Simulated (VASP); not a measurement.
**CsPbCl3: single point with PBE**

Crystal: CsPbCl3.

```
Cs Pb Cl
1.0
     5.67707    0.00000    0.00000
     0.00000    5.67707    0.00000
     0.00000    0.00000    5.67707
Cs Pb Cl
1 1 3
Cartesian
  0.0000 0.0000 0.0000
  2.8385 2.8385 2.8385
  2.8385 2.8385 0.0000
  2.8385 0.0000 2.8385
  0.0000 2.8385 2.8385
```

| Quantity | Value |
| --- | --- |
| Program | VASP 6.6.1 |
| Task | single point |
| Functional | PBE |
| Potentials or basis | VASP PAW PBE potentials, release 64 (Cs_sv, Pb_d, Cl) |
| Cutoff | 520 eV |
| k mesh | 4 × 4 × 4 |
| Occupations | gaussian, width 0.01 eV |
| Spin | no spin polarisation |
| Dipole correction | no |
| Further INCAR settings | ALGO = Normal; EDIFF = 1e-06; NBANDS = 30 |

```yaml
Pressure: 0.7 GPa
Band_gap_on_the_k_mesh: 2.10 eV
```

Levels at points of the mesh, in eV from the valence-band top:
```
           k point  band 19  band 20  band 21  band 22  band 23  band 24  band 25  band 26
(0.00, 0.00, 0.00)    -2.34    -2.25    -2.25    -2.25     3.53     4.55     4.55     5.45
(0.50, 0.00, 0.00)    -2.44    -2.35    -2.35    -1.55     3.10     4.86     5.38     5.38
(0.50, 0.50, 0.00)    -2.52    -2.50    -1.96    -0.75     2.64     2.64     5.00     5.57
(0.50, 0.50, 0.50)    -1.95    -1.95    -1.95     0.00     2.10     2.10     2.10     5.30
```

Run time: 72 s on 1 thread of Intel(R) Xeon(R) Processor (Emerald Rapids), on a shared host, peak memory 0.27 GiB.

Caveat: spin-orbit coupling is left out, which moves the levels of the heavy elements. A k mesh can miss the band edges.
